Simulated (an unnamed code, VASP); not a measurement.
## One calculation of HfSiO4, two programs

```
CELL_PARAMETERS angstrom
-3.32268 3.32268 3.00711
3.32268 -3.32268 3.00711
3.32268 3.32268 -3.00711
ATOMIC_POSITIONS crystal
Hf 0.75000 0.25000 0.50000
Hf 0.00000 0.00000 0.00000
Si 0.25000 0.75000 0.50000
Si 0.50000 0.50000 0.00000
O 0.13473 0.31893 0.81581
O 0.06893 0.75312 0.68419
O 0.50312 0.31893 0.18419
O 0.06893 0.38473 0.31581
O 0.61527 0.93107 0.68419
O 0.68107 0.86527 0.18419
O 0.24688 0.93107 0.31581
O 0.68107 0.49688 0.81581
```

Alike in both runs: functional PBE; k mesh 6 × 6 × 6; occupations gaussian, width 0.02 eV; no spin polarisation.

The unnamed code relaxed the structure, and its values are those at the end. VASP's run is a single point on that final structure, the one shown.

```csv
,VASP,unnamed code
version,VASP 6.6.1,unnamed code
potentials or method,"VASP PAW PBE potentials, release 64 (Hf_pv, Si, O)","scalar-relativistic, plane waves, PAW"
plane-wave cutoff (eV),600,420
valence electrons in the cell,76,108
```

VASP gave:

```
gap on the k mesh at the Fermi level (eV) : 5.27
least direct gap on the mesh (eV)         : 5.60
pressure (GPa)                            : -1.9
rms of the force components (eV/Å)        : 0.085
```

**Question.** Which values does the unnamed code return?

**Answer.** gap on the k mesh at the Fermi level (eV): 5.33; least direct gap on the mesh (eV): 5.65; pressure (GPa): 0.0; rms of the force components (eV/Å): 0.000.

VASP's potentials hold 76 valence electrons a cell and the unnamed code's 108, so a difference there can come from the potentials and not from the codes.

Neither program's run includes spin-orbit coupling.

How long it took:

- unnamed code: 5.3 min of wall time on 1 thread of an Arm Neoverse N1, started by `dft run input.yaml --threads 1 --pin off --max-ram 3072MiB --backend cpu --events-out ev --progress --plain --runs-dir out`.

Each run was timed once on a shared host, so it is rough. The unnamed code's time covers its whole relaxation, of 10 steps. The unnamed code was a development build. These times show the scale of the cost.
